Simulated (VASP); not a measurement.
Write the native input for VASP 6.6.1 that does the following.

- Task: relaxation of cell and atoms
- Functional: LDA
- Potentials or basis: VASP PAW LDA potentials, release 64 (Pd)
- Cutoff: 500 eV
- k mesh: 11 × 11 × 11
- Occupations: fermi-dirac, width 0.05 eV
- Spin: no spin polarisation
- Dipole correction: no
- Further INCAR settings: ALGO = Normal; EDIFF = 1e-07; IBRION = 2; EDIFFG = -0.03; NSW = 60; ISIF = 3

The structure of Pd lies in POSCAR:

```
Pd
1.0
    0.0000000000      1.9465000000      1.9465000000
    1.9465000000      0.0000000000      1.9465000000
    1.9465000000      1.9465000000      0.0000000000
Pd
1
Direct
    0.0000000000      0.0000000000      0.0000000000
```

One way to write it, as run:

INCAR

```
  PREC = Accurate
  ENCUT = 500
  EDIFF = 1E-7
  ISMEAR = -1
  SIGMA = 0.05
  LREAL = F
  LASPH = T
  NELM = 120
  ALGO = Normal
  ISIF = 3
  LWAVE = F
  LCHARG = F
  GGA = CA
  IBRION = 2
  NSW = 60
  EDIFFG = -0.03
  GGA_COMPAT = F
  NELMIN = 4
```

KPOINTS

```
regular mesh
0
Gamma
  11 11 11
```

Potentials or basis: VASP PAW LDA potentials, release 64 (Pd).

Launch:

```console
$ cat potpaw_LDA.64/Pd/POTCAR > POTCAR
$ mpirun -np 1 vasp_std > vasp.out
```

It gave:

```
Relaxed volume                        : 14.21 Å³/atom
Relaxed cell                          : a = 2.719 Å, b = 2.719 Å, c = 2.719 Å, α = 60.00°, β = 60.00°, γ = 60.00°
Space group after relaxing (to 0.1 Å) : Fm-3m (No. 225)
Energy gained by relaxing             : 13.8 meV/atom
Ionic steps                           : 3
Pressure after relaxing               : -0.2 GPa
Band gap on the k mesh                : zero (bands 5 and 6 overlap by 1.61 eV)
```

Run time: 9.8 s on 1 thread of Intel Xeon 8481C, with other jobs on the host, peak memory 0.13 GiB.
